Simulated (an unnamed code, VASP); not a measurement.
## Sr3ZnGa2 in VASP and in the unnamed code

```
Sr Zn Ga
1.0
     8.67580    0.00000    0.00000
    -4.33790    7.51346    0.00000
     0.00000    0.00000    4.03083
Sr Zn Ga
3 1 2
Cartesian
  4.3379 0.0000 2.0154
  2.1689 3.7567 2.0154
  -2.1689 3.7567 2.0154
  0.0000 0.0000 0.0000
  0.0000 5.0090 0.0000
  4.3379 2.5045 0.0000
```

Alike in both runs: functional PBE; k mesh 6 × 6 × 8; occupations gaussian, width 0.1 eV; no spin polarisation.

The unnamed code relaxed the structure, and its values are those at the end. VASP's run is a single point on that final structure, the one shown.

```csv
,VASP,unnamed code
version,VASP 6.6.1,unnamed code
potentials or method,"VASP PAW PBE potentials, release 64 (Sr_sv, Zn, Ga_d)","scalar-relativistic, plane waves, PAW"
plane-wave cutoff (eV),520,420
valence electrons in the cell,68,68
```

|  | VASP | unnamed code | unnamed code less VASP |
| --- | --- | --- | --- |
| gap on the k mesh at the Fermi level (eV) | none | none | - |
| pressure (GPa) | 0.1 | 0.0 | -0.04 |

A gap of «none» marks a metal or a gap that the smearing closes. With one functional, cell and mesh, what is left measures potentials, basis and numerics.

Cost of the runs:

- unnamed code: 182 s of wall time on 1 thread of an Arm Neoverse V2, started by `dft run input.yaml --threads 1 --pin off --max-ram 2560MiB --backend cpu --events-out ev --progress --plain --runs-dir out`.

Each time is that of a single run on a shared host, so it is rough. The unnamed code's time covers its whole relaxation, of 8 steps. The unnamed code was a development build. These times show the scale of the cost.
